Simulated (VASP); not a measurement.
Set up this calculation in VASP 6.6.1, as the native input.

* Task: relaxation of cell and atoms
* Functional: PBE
* Potentials or basis: VASP PAW PBE potentials, release 64 (Si, W_sv)
* Cutoff: 500 eV
* k mesh: 4 × 4 × 6
* Occupations: gaussian, width 0.1 eV
* Spin: no spin polarisation
* Dipole correction: no
* Further INCAR settings: ALGO = Normal; EDIFF = 1e-07; IBRION = 2; EDIFFG = -0.04; NSW = 90; ISIF = 3

The structure of Si2W lies in POSCAR:

```
Si2W
1.0
    4.0514928500      0.0000000000      0.0000000000
    0.0000000000      4.0514928500      0.0000000000
    0.0000000000      0.0000000000      2.6689463500
Si W
2 1
Direct
    0.0000000000      0.5000000000      0.5000000000
    0.5000000000      0.0000000000      0.5000000000
    0.0000000000      0.0000000000      0.0000000000
```

The cell was built from a structure type or drawn by symmetry, and may not be a known phase.

One way to write it, as run:

INCAR

```
SYSTEM = Si2W
PREC     = Accurate       ! precision mode
ENCUT    = 500            ! plane-wave cutoff, eV
EDIFF    = 1E-7           ! SCF threshold, eV
ISMEAR   = 0              ! smearing method
SIGMA    = 0.1            ! smearing width, eV
LREAL    = .FALSE.        ! projectors in reciprocal space
LASPH    = .TRUE.         ! aspherical terms in the spheres
NELM     = 120            ! most SCF steps
ALGO     = Normal         ! electronic algorithm
ISIF     = 3              ! what is computed and relaxed
LWAVE    = .FALSE.        ! write WAVECAR
LCHARG   = .FALSE.        ! write CHGCAR
GGA      = PE             ! functional
IBRION   = 2              ! ionic algorithm
NSW      = 90             ! ionic steps
EDIFFG   = -0.04          ! ionic threshold
GGA_COMPAT= .FALSE.      
NELMIN   = 4
```

KPOINTS

```
regular mesh
0
G
  4 4 6
  0 0 0
```

Potentials or basis: VASP PAW PBE potentials, release 64 (Si, W_sv).

Launch:

```bash
$ cat potpaw_PBE.64/Si/POTCAR potpaw_PBE.64/W_sv/POTCAR > POTCAR
$ mpirun -np 1 vasp_std > vasp.out
```

Results of the run:

```
Relaxed volume                        : 17.26 Å³/atom
Relaxed cell                          : a = 4.288 Å, b = 4.288 Å, c = 2.817 Å, α = 90.00°, β = 90.00°, γ = 90.00°
Space group after relaxing (to 0.1 Å) : P4/mmm (No. 123)
Energy gained by relaxing             : 255.8 meV/atom
Ionic steps                           : 7
Pressure after relaxing               : 0.0 GPa
Band gap on the k mesh                : zero (bands 11 and 12 overlap by 2.31 eV)
```

Caveat: the k points lie up to 0.37 Å⁻¹ apart in the final cell, too coarse for converged energies and pressures of a metal; the volume moved by over 15 % at a fixed basis, so the end points are rough; spin-orbit coupling is left out, which moves the levels of the heavy elements.

Run time: 66 s on 1 thread of Intel(R) Xeon(R) Platinum 8488C (Sapphire Rapids), on a shared host, peak memory 0.16 GiB.
